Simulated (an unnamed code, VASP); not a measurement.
BP: VASP beside the unnamed code

```
CELL_PARAMETERS angstrom
0.00899 2.26597 2.26597
2.26597 0.00899 2.26597
2.26597 2.26597 0.00899
ATOMIC_POSITIONS crystal
B 0.00016 0.00016 0.00016
P 0.24984 0.24984 0.24984
```

Change from the starting cell: epitaxial_111 strain -0.5%.

Alike in both runs: task single point; functional HSE06; k mesh 6 × 6 × 6; no spin polarisation.

|  | VASP | unnamed code |
| --- | --- | --- |
| version | VASP 6.6.1 | unnamed code |
| potentials or method | VASP PAW PBE potentials, release 64 (B, P) | plane waves, PAW |
| plane-wave cutoff (eV) | 520 | 420 |
| occupations | gaussian, width 0.01 eV | fixed |
| valence electrons in the cell | 8 | 8 |

|  | VASP | unnamed code | unnamed code less VASP |
| --- | --- | --- | --- |
| gap on the k mesh at the Fermi level (eV) | 2.02 | 2.02 | +0.004 |
| pressure (GPa) | -0.3 | 0.2 | +0.57 |
| traceless stress, the component that is largest in VASP (GPa) | -0.79 | -0.79 | 0.000 |

The unnamed code's warnings: stress exchange threshold loose, stress scf threshold loose.

Time and hardware:

- unnamed code: 65 s of wall time on 2 threads (processor not recorded), started by `dft run input.yaml --threads 2 --pin off --max-ram 2211MiB --backend cpu --events-out ev --progress --plain --runs-dir out`.

Each time is that of a single run on a shared host, so it is rough. A time includes anything else that the run computed. The unnamed code was a development build.
